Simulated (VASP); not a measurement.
# Ni (Fm-3m) in VASP: notebook

The runs below take Ni through single point, with PBE.

Program: VASP 6.6.1. These are calculated values, not measurements. Logs are shortened: lines on timing, memory, paths and dates and some standing lists are left out, and cuts for length are marked.

**1. The cell of the first run**

Symmetry: Fm-3m, No. 225, cubic system. The conventional cell has a = 3.536 Å, b = 3.536 Å, c = 3.536 Å, α = 90.00°, β = 90.00°, γ = 90.00°. Ni (site symmetry m-3m) has 12 Ni at 2.50 Å within 3.3 Å.

**2. Single point, PBE**

INCAR reads:

```
SYSTEM = Ni
  PREC = Accurate
  ENCUT = 520
  EDIFF = 1E-6
  ISMEAR = -1
  SIGMA = 0.06122561905347299
  LREAL = .False.
  LASPH = .True.
  NELM = 100
  ALGO = Normal
  ISIF = 2
  LWAVE = .False.
  LCHARG = .False.
  GGA = PE
  NBANDS = 11
```

KPOINTS reads:

```
regular mesh
0
Gamma
  53 53 53
  0 0 0
```

POSCAR reads:

```
Ni
1.0
    0.0000000000      1.7681234766      1.7681234766
    1.7681234766      0.0000000000      1.7681234766
    1.7681234766      1.7681234766      0.0000000000
Ni
1
Direct
    0.0000000000      0.0000000000      0.0000000000
```

Potentials or basis: VASP PAW PBE potentials, release 64 (Ni).

Launch:

```console
$ cat potpaw_PBE.64/Ni/POTCAR > POTCAR
$ mpirun -np 1 vasp_std > vasp.out
```

OUTCAR:

```text
SYSTEM = Ni
   PREC = Accurate
   ENCUT = 520
   EDIFF = 1E-6
   ISMEAR = -1
   LREAL = .False.
   LASPH = .True.
   NELM = 100
   ISIF = 2
   GGA = PE

 ion  position               nearest neighbor table
   1  0.000  0.000  0.000-

  LATTYP: Found a face centered cubic cell.
 ALAT       =     3.5362469532

  Lattice vectors:

 A1 = (   0.0000000000,   1.7681234766,   1.7681234766)
 A2 = (   1.7681234766,   0.0000000000,   1.7681234766)
 A3 = (   1.7681234766,   1.7681234766,   0.0000000000)

Analysis of symmetry for initial positions (statically):
=====================================================================
 Subroutine PRICEL returns:
 Original cell was already a primitive cell.

 Routine SETGRP: Setting up the symmetry group for a
 face centered cubic supercell.

 Subroutine GETGRP returns: Found 48 space group operations
 (whereof 48 operations were pure point group operations)
 out of a pool of 48 trial point group operations.

The static configuration has the point symmetry O_h .

Analysis of symmetry for dynamics (positions and initial velocities):
=====================================================================
 Subroutine PRICEL returns:
 Original cell was already a primitive cell.

 Routine SETGRP: Setting up the symmetry group for a
 face centered cubic supercell.

 Subroutine GETGRP returns: Found 48 space group operations
 (whereof 48 operations were pure point group operations)
 out of a pool of 48 trial point group operations.

The dynamic configuration has the point symmetry O_h .

 Subroutine INISYM returns: Found 48 space group operations
 (whereof 48 operations are pure point group operations),
 and found     1 'primitive' translations

----------------------------------------------------------------------------------------

                                     Primitive cell

  volume of cell :      11.0552

  direct lattice vectors                    reciprocal lattice vectors
     0.000000000  1.768123477  1.768123477    -0.282785680  0.282785680  0.282785680
     1.768123477  0.000000000  1.768123477     0.282785680 -0.282785680  0.282785680
     1.768123477  1.768123477  0.000000000     0.282785680  0.282785680 -0.282785680

  length of vectors
     2.500504201  2.500504201  2.500504201     0.489799166  0.489799166  0.489799166

  position of ions in fractional coordinates (direct lattice)
     0.000000000  0.000000000  0.000000000

  ion indices of the primitive-cell ions
[... 79 lines left out ...]
   NFREE  =      0    steps in history (QN), initial steepest desc. (CG)
   ISIF   =      2    stress and relaxation
   ISYM   =      2    0-nonsym 1-usesym 2-fastsym
   POTIM  = 0.5000    time-step for ionic-motion
   TEBEG  =    0.0;   TEEND  =   0.0 temperature during run
   PSTRESS=    0.0 pullay stress
   NELECT =      10.0000    total number of electrons
   NUPDOWN=      -1.0000    fix difference up-down
   EMIN   =  10.00;   EMAX   =-10.00  energy-range for DOS
   EFERMI =   0.00;   METHOD = LEGACY
   ISMEAR =    -1;   SIGMA  =   0.06  broadening in eV -4-tet -1-fermi 0-gaus
   EFERMI_NEDOS =   21; number of points for ismear=-14 and -15
   IALGO  =     38    algorithm
   IMIX   =      4    mixing-type and parameters
     AMIX     =   0.40;   BMIX     =  1.00
     AMIX_MAG =   1.60;   BMIX_MAG =  1.00
  volume/ion in A,a.u.               =      11.06        74.60
  Fermi-wavevector in a.u.,A,eV,Ry     =   1.583260  2.991928 34.105891  2.506712
  Thomas-Fermi vector in A             =   2.683058
   LORBIT       =      0    0 simple, 1 ext, 2 COOP (PROOUT), +10 PAW based schemes
   GGA     = PE    functional components
   LHFCALC =     F    Hartree Fock is set to
   AEXX    =    0.0000 exact exchange contribution
   IVDW    =     0    specifies the selected vdW correction
   LEPSILON=     F    determine dielectric tensor
   LRPA    =     F    only Hartree local field effects (RPA)
 non-spin polarized calculation
  energy-cutoff  :      520.00
  volume of cell :       11.06
 maximum number of plane-waves:       310
   NGX =  9   NGY =  9   NGZ =  9

 number of electron      10.0000010 magnetization

 Free energy of the ion-electron system (eV)
  ---------------------------------------------------
  ext. energy  EPLUGINS =         0.00000000
  ---------------------------------------------------
  free energy    TOTEN  =        -5.43254555 eV

  energy without entropy =       -5.39115765  energy(sigma->0) =       -5.41185160

 E-fermi :   8.9653     XC(G=0): -13.1596

 val. band max:        8.9651886190   @ k =   0.3774   0.1321   0.0566
 cond. band min:       8.9653948052   @ k =  -0.4151   0.3774   0.0189
 fundamental gap:      0.0002061862
 Fermi energy:         8.9652771345

 k-point     1 :       0.0000    0.0000    0.0000
  band No.  band energies     occupation
      1       0.2345      2.00000
      2       7.1574      2.00000
      3       7.1574      2.00000
      4       7.1574      2.00000
      5       8.2271      1.99999
      6       8.2271      1.99999
      7      32.6559      0.00000
      8      36.4670      0.00000
      9      36.4670      0.00000
     10      36.4670      0.00000
     11      39.4182      0.00000
[... 309 lines left out ...]
 k-point    24 :       0.4340    0.0000    0.0000
  band No.  band energies     occupation
      1       4.5358      2.00000
      2       7.1388      2.00000
      3       7.1388      2.00000
      4       8.2697      1.99998
      5       8.8841      1.58017
      6       8.8841      1.58017
      7      15.9191      0.00000
      8      31.2987      0.00000
      9      33.6348      0.00000
     10      33.6348      0.00000
     11      36.7352      0.00000

 [... further k-points ...]

------------------------ aborting loop because EDIFF is reached ----------------------------------------

  FORCE on cell =-STRESS in cart. coord.  units (eV):
  Direction    XX          YY          ZZ          XY          YZ          ZX
  --------------------------------------------------------------------------------------
  -------------------------------------------------------------------------------------
  Total       -0.2597484     -0.2597484     -0.2597484     -0.0000000     -0.0000000     -0.0000000
  in kB      -37.6439986    -37.6439986    -37.6439986     -0.0000000     -0.0000000     -0.0000000
  external PRESSURE =     -37.6439986 kB  Pullay stress =       0.0000000 kB

 VOLUME and BASIS-vectors are now :
 -----------------------------------------------------------------------------
  energy-cutoff  :      520.00
  volume of cell :       11.06
      direct lattice vectors                 reciprocal lattice vectors
     0.000000000  1.768123477  1.768123477    -0.282785680  0.282785680  0.282785680
     1.768123477  0.000000000  1.768123477     0.282785680 -0.282785680  0.282785680
     1.768123477  1.768123477  0.000000000     0.282785680  0.282785680 -0.282785680

 POSITION                                       TOTAL-FORCE (eV/Angst)
 -----------------------------------------------------------------------------------
      0.00000      0.00000      0.00000        -0.000000     -0.000000     -0.000000
 -----------------------------------------------------------------------------------
    total drift:                                0.000000      0.000000      0.000000

  FREE ENERGIE OF THE ION-ELECTRON SYSTEM (eV)
  ---------------------------------------------------
  free  energy   TOTEN  =        -5.4325455476 eV

  energy  without entropy=       -5.3911576487  energy(sigma->0) =       -5.41185160
```

OSZICAR:

```text
N       E                     dE             d eps       ncg     rms          rms(c)
DAV:   1     0.291700834647E+02    0.29170E+02   -0.49539E+03 82636   0.124E+03
DAV:   2    -0.551033587401E+01   -0.34680E+02   -0.32865E+02 83418   0.172E+02
DAV:   3    -0.646901716466E+01   -0.95868E+00   -0.94677E+00 89897   0.333E+01
DAV:   4    -0.647700091483E+01   -0.79838E-02   -0.79811E-02 90126   0.273E+00
DAV:   5    -0.647717154958E+01   -0.17063E-03   -0.17063E-03 91523   0.380E-01    0.957E+00
DAV:   6    -0.581759344226E+01    0.65958E+00   -0.15966E+01 96608   0.552E+01    0.608E+00
DAV:   7    -0.545049031634E+01    0.36710E+00   -0.29787E+00 95977   0.220E+01    0.163E+00
DAV:   8    -0.543442048274E+01    0.16070E-01   -0.24335E-02114845   0.152E+00    0.475E-01
DAV:   9    -0.543253215169E+01    0.18883E-02   -0.25671E-03119394   0.355E-01    0.762E-02
DAV:  10    -0.543254787795E+01   -0.15726E-04   -0.19116E-05 84831   0.457E-02    0.376E-02
DAV:  11    -0.543254553082E+01    0.23471E-05   -0.92723E-07 71827   0.141E-02    0.257E-03
DAV:  12    -0.543254554761E+01   -0.16789E-07   -0.56276E-08 43317   0.220E-03
   1 F= -.54325455E+01 E0= -.54118516E+01  d E =-.413879E-01
```

It took 4.1 min on 1 thread of Intel Xeon Platinum 8488C (Sapphire Rapids), shared host; peak memory 0.54 GiB.

What came out:

```
Free energy            : -5.4325 eV
Pressure               : -3.8 GPa
Band gap on the k mesh : zero (band 5 reaches 9.12 eV, above the bottom of band 6 at 8.18 eV)
```

Levels at points of the mesh, in eV from the Fermi level:
| k point | band 3 | band 4 | band 5 | band 6 | band 7 | band 8 |
| --- | --- | --- | --- | --- | --- | --- |
| (0.00, 0.00, 0.00) | -1.81 | -1.81 | -0.74 | -0.74 | 23.69 | 27.50 |

Caveat: the run has no spin polarisation. Spin polarisation is off, so any magnetic state and its effect on volume and gap are missing.

**3. Single point, PBE**

This run uses another cell than the first one, of 11.27 Å³/atom, 1.020 times its volume.

INCAR reads:

```
SYSTEM = Ni
ALGO = Normal
EDIFF = 1E-6
ENCUT = 520
GGA = PE
ISIF = 2
ISMEAR = -1
LASPH = .True.
LCHARG = .False.
LREAL = .False.
LWAVE = .False.
NBANDS = 11
NELM = 80
PREC = Accurate
SIGMA = 0.06122561905347299
```

KPOINTS reads:

```
k-points
0
Gamma
  53 53 53
  0 0 0
```

POSCAR reads:

```
Ni
1.0
    0.0000000000      1.7796051196      1.7796051196
    1.7796051196      0.0000000000      1.7796051196
    1.7796051196      1.7796051196      0.0000000000
Ni
1
Direct
    0.0000000000      0.0000000000      0.0000000000
```

Potentials or basis: VASP PAW PBE potentials, release 64 (Ni).

Launch:

```console
$ cat potpaw_PBE.64/Ni/POTCAR > POTCAR
$ mpirun -np 1 vasp_std > vasp.out
```

Wall time 3.7 min (1 thread of Intel Xeon Platinum 8488C (Sapphire Rapids), shared host); peak memory 0.54 GiB.

The run converged. Its results:

* Free energy: -5.4251 eV
* Pressure: -7.1 GPa
* Band gap on the k mesh: zero (band 5 reaches 8.85 eV, above the bottom of band 6 at 7.94 eV)

Levels at points of the mesh, in eV from the Fermi level:
```csv
k point,band 3,band 4,band 5,band 6,band 7,band 8
"(0.00, 0.00, 0.00)",-1.76,-1.76,-0.72,-0.72,23.53,27.19
```

Caveat: the run has no spin polarisation.

**4. Single point, PBE**

This run uses another cell than the first one, of 10.62 Å³/atom, 0.961 times its volume.

INCAR reads:

```
ALGO     = Normal         # electronic algorithm
EDIFF    = 1E-6           # SCF threshold, eV
ENCUT    = 520            # plane-wave cutoff, eV
GGA      = PE             # functional
ISIF     = 2              # what is computed and relaxed
ISMEAR   = -1             # smearing method
LASPH    = T              # aspherical terms in the spheres
LCHARG   = F              # write CHGCAR
LREAL    = F              # projectors in reciprocal space
LWAVE    = F              # write WAVECAR
NBANDS   = 11             # bands
NELM     = 100            # most SCF steps
PREC     = Accurate       # precision mode
SIGMA    = 0.06122561905347299 # smearing width, eV
```

KPOINTS reads:

```
k-points
0
Gamma
  53 53 53
```

POSCAR reads:

```
Ni
1.0
    0.0000000000      1.7447018648      1.7447018648
    1.7447018648      0.0000000000      1.7447018648
    1.7447018648      1.7447018648      0.0000000000
Ni
1
Direct
    0.0000000000      0.0000000000      0.0000000000
```

Launch:

```console
$ cat potpaw_PBE.64/Ni/POTCAR > POTCAR
$ mpirun -np 1 vasp_std > vasp.out
```

Run time: 5.7 min. Hardware: 1 thread of AMD EPYC 9R45 (Zen 5), shared host; peak memory 0.46 GiB.

It converged, with:

```
Free energy            : -5.4325 eV
Pressure               : 4.2 GPa
Band gap on the k mesh : zero (band 5 reaches 9.71 eV, above the bottom of band 6 at 8.71 eV)
```

Levels at points of the mesh, in eV from the Fermi level:
```csv
k point,band 2,band 3,band 4,band 5,band 6,band 7,band 8,band 9
"(0.00, 0.00, 0.00)",-1.92,-1.92,-1.92,-0.78,-0.78,24.03,28.15,28.15
```

Caveat: the run has no spin polarisation. Spin polarisation is off, so any magnetic state and its effect on volume and gap are missing.

(Part 1 of 2 ends here.)
